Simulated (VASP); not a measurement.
SnTe (zincblende type): relaxation of cell and atoms with PBE

The system is SnTe (zincblende type).

```
Sn Te
1.0
     0.00000    3.19392    3.19392
     3.19392    0.00000    3.19392
     3.19392    3.19392    0.00000
Sn Te
1 1
Direct
  0.00000 0.00000 0.00000
  0.25000 0.25000 0.25000
```

```yaml
Program: VASP 6.6.1
Task: relaxation of cell and atoms
Functional: PBE
Potentials_or_basis: VASP PAW PBE potentials, release 64 (Sn_d, Te)
Cutoff: 600 eV
k_mesh: 12 × 12 × 12
Occupations: fermi-dirac, width 0.1 eV
Spin: no spin polarisation
Target_pressure: 17 GPa
Dipole_correction: no
Further_INCAR_settings: ALGO = Normal; EDIFF = 1e-06; IBRION = 2; EDIFFG = -0.005; NSW = 32; ISIF = 3
```

| Property | Result |
| --- | --- |
| Pressure after relaxing | 17.0 GPa |
| Band gap on the k mesh | zero (bands 10 and 11 overlap by 1.42 eV) |

Final structure:
```
Sn Te
1.0
     0.00000    3.19392    3.19392
     3.19392    0.00000    3.19392
     3.19392    3.19392    0.00000
Sn Te
1 1
Direct
  0.00000 0.00000 0.00000
  0.25000 0.25000 0.25000
```

Levels at points of the mesh, in eV from the Fermi level:
```
           k point  band 7  band 8  band 9  band 10  band 11  band 12  band 13  band 14
(0.00, 0.00, 0.00)   -3.86   -2.85   -2.85    -2.85     0.63     0.63     0.63     3.98
(0.50, 0.00, 0.00)   -8.47   -3.72   -3.72    -2.28     1.61     1.61     4.40     5.98
(0.50, 0.50, 0.00)   -8.92   -4.80   -4.80    -1.02    -0.74     5.46     5.46     6.39
```

Wall time 36 s on 1 thread of AMD EPYC 9R45 96-Core Processor (Zen 5), on a shared host, peak memory 0.23 GiB.

Caveat: the relaxation stopped at its first step, so nothing moved; the cell is relaxed towards a set pressure, so the run minimises the enthalpy, not the energy; spin-orbit coupling is left out, which moves the levels of the heavy elements.
